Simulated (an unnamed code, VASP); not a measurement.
# Two plane-wave programs on BAs

INCAR

```
SYSTEM = BAs
PREC = Accurate
ENCUT = 420
EDIFF = 1E-6
ISMEAR = 0
SIGMA = 0.05
LREAL = .False.
LASPH = .True.
NELM = 120
ALGO = Normal
ISIF = 2
LWAVE = .False.
LCHARG = .False.
LDIPOL = .True.
IDIPOL = 3
DIPOL = 0.5 0.5 0.357
GGA = PE
IVDW = 12
NBANDS = 16
GGA_COMPAT = .False.
NELMDL = -8
```

Contents of KPOINTS:

```
regular mesh
0
Gamma
  9 9 1
  0 0 0
```

File POSCAR:

```
BAs
1.0
    3.3752581598      0.0000000000      0.0000000000
   -1.6876290799      2.9230593107      0.0000000000
    0.0000000000      0.0000000000     17.5000000000
B As
2 2
Direct
    0.3333333333      0.6666666667      0.2571428571
    1.0000000000      0.0000000000      0.4571428571
    0.6666666667      0.3333333333      0.2571428571
    1.3333333333     -0.3333333333      0.4571428571
```

Input for the unnamed code:

```yaml
crystal:
  lattice:
    - [3.3752581874, 0.0, 0.0]
    - [-1.6876290937, 2.9230593346, 0.0]
    - [0.0, 0.0, 17.5]
  atoms:
    - { symbol: B, position: [0.3333333333, 0.6666666667, 0.2571428571] }
    - { symbol: As, position: [0.6666666667, 0.3333333333, 0.2571428571] }
    - { symbol: B, position: [1.0, 0.0, 0.4571428571] }
    - { symbol: As, position: [1.3333333333, -0.3333333333, 0.4571428571] }
basis:
  ecutwfc: 420
kpoints:
  mp_grid: { grid: [9, 9, 1] }
hamiltonian:
  xc: pbe
  dispersion: d3bj
scf:
  occupations: { method: gaussian, width: 0.05 }
output:
  forces: true
  eigenvalues: true
efield:
  axis: 3
  dipole_correction: true
  ramp_width: 0.04
```

Alike in both runs: task single point; functional PBE; dispersion D3(BJ); k mesh 9 × 9 × 1; occupations gaussian, width 0.05 eV; no spin polarisation.

|  | VASP | unnamed code |
| --- | --- | --- |
| version | VASP 6.6.1 | unnamed code |
| potentials or method | VASP PAW PBE potentials, release 64 (B, As), cutoff 420 eV | scalar-relativistic, plane waves, PAW |
| valence electrons in the cell | 16 | 36 |

```tsv
	VASP	unnamed code	unnamed code less VASP
gap on the k mesh at the Fermi level (eV)	0.60	0.61	+0.009
least direct gap on the mesh (eV)	0.60	0.61	+0.009
rms of the force components (eV/Å)	0.042	0.042	-0.0001
```

VASP's potentials hold 16 valence electrons a cell and the unnamed code's 36, so a difference there can come from the potentials and not from the codes.

Run times:

|  | unnamed code | VASP |
| --- | --- | --- |
| wall time | 4.5 s | not given |
| run on | 1 thread | 1 core |
| processor | Arm Neoverse V2 | Intel Xeon 8259CL |
| launch command | `dft run input.yaml --threads 1 --pin off --max-ram 3072MiB --backend cpu --events-out ev --progress --plain --runs-dir out` | `mpirun -np 1 vasp_std > vasp.out` |

Each run was timed once on a host shared with other jobs, which can slow it. A time includes anything else that the run computed. The unnamed code was a development build. These times show the scale of the cost.
